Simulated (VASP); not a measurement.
Input of a VASP 6.6.1 run:

Contents of INCAR:

```
  ALGO = Normal
  EDIFF = 1E-6
  ENCUT = 600
  GGA = PS
  GGA_COMPAT = False
  ISIF = 2
  ISMEAR = 0
  LASPH = True
  LCHARG = False
  LMAXMIX = 6
  LREAL = False
  LWAVE = False
  NBANDS = 19
  NELM = 200
  PREC = Accurate
  SIGMA = 0.05
```

File KPOINTS:

```
k-points
0
Gamma
  10 10 10
```

The input POSCAR:

```
CeO2
1.0
    0.0000000000      2.6923537808      2.6923537808
    2.6923537808      0.0000000000      2.6923537808
    2.6923537808      2.6923537808      0.0000000000
Ce O
1 2
Direct
    0.0000000000      0.0000000000      0.0000000000
    0.2500000000      0.2500000000      0.2500000000
    0.7500000000      0.7500000000      0.7500000000
```

Potentials or basis: VASP PAW PBE potentials, release 64 (Ce, O).

Launch:

```bash
$ cat potpaw_PBE.64/Ce/POTCAR potpaw_PBE.64/O/POTCAR > POTCAR
$ mpirun -np 1 vasp_std > vasp.out
```

Task: Predict the pressure.

Result: 1.4 GPa.

Task: Predict the band gap on the k mesh.

Result: 2.01 eV (least direct gap 2.09 eV).

Caveat: the PAW data sets were made with another functional, which shifts forces and pressure a little; spin-orbit coupling is left out, which moves the levels of the heavy elements. A k mesh can miss the band edges.

The PBEsol single point behind this (3 atoms in its input) took 2 min (wall time) on one MPI rank of Intel Xeon (Emerald Rapids). The host was shared with other jobs, which can slow a run.
